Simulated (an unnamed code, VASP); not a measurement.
# HfZrSe4: VASP beside the unnamed code

```
Zr Hf Se
1.0
     3.78552    0.00000    0.00000
    -1.89276    3.27835    0.00000
     0.00000    0.00000   13.92916
Zr Hf Se
1 1 4
Cartesian
  0.0000 0.0000 0.0000
  0.0000 0.0000 6.9646
  0.0000 2.1856 12.3404
  0.0000 2.1856 5.3944
  1.8928 1.0928 8.5348
  1.8928 1.0928 1.5887
```

Change from the starting cell: relaxed end of: species swapped into the ZrTaTe4 type (P-3m1, No. 164).

Alike in both runs: functional PBE; k mesh 12 × 12 × 4; occupations gaussian, width 0.02 eV; no spin polarisation.

The unnamed code relaxed the structure, and its values are those at the end. VASP's run is a single point on that final structure, the one shown.

```csv
,VASP,unnamed code
version,VASP 6.6.1,unnamed code
potentials or method,"VASP PAW PBE potentials, release 64 (Zr_sv, Hf_pv, Se)","scalar-relativistic, plane waves, PAW"
plane-wave cutoff (eV),520,420
valence electrons in the cell,46,102
```

VASP gave:

| Property | Result |
| --- | --- |
| gap on the k mesh at the Fermi level (eV) | 0.43 |
| least direct gap on the mesh (eV) | 1.11 |
| pressure (GPa) | -0.1 |
| rms of the force components (eV/Å) | 0.016 |

Estimate the unnamed code's values.

gap on the k mesh at the Fermi level (eV): 0.43; least direct gap on the mesh (eV): 1.11; pressure (GPa): 0.0; rms of the force components (eV/Å): 0.001.

VASP's potentials hold 46 valence electrons a cell and the unnamed code's 102, so a difference there can come from the potentials and not from the codes.

Spin-orbit coupling is off throughout.

Cost of the runs:

- unnamed code: 12 s of wall time on 4 threads of an Intel Xeon 6975P-C (Granite Rapids), started by `dft run input.yaml --threads 4 --pin off --max-ram 8192MiB --backend cpu --events-out ev --progress --plain --runs-dir out`.

Each time is that of a single run on a host shared with other jobs, which can slow it. The unnamed code's time covers its whole relaxation, of 2 steps. The unnamed code was a development build.
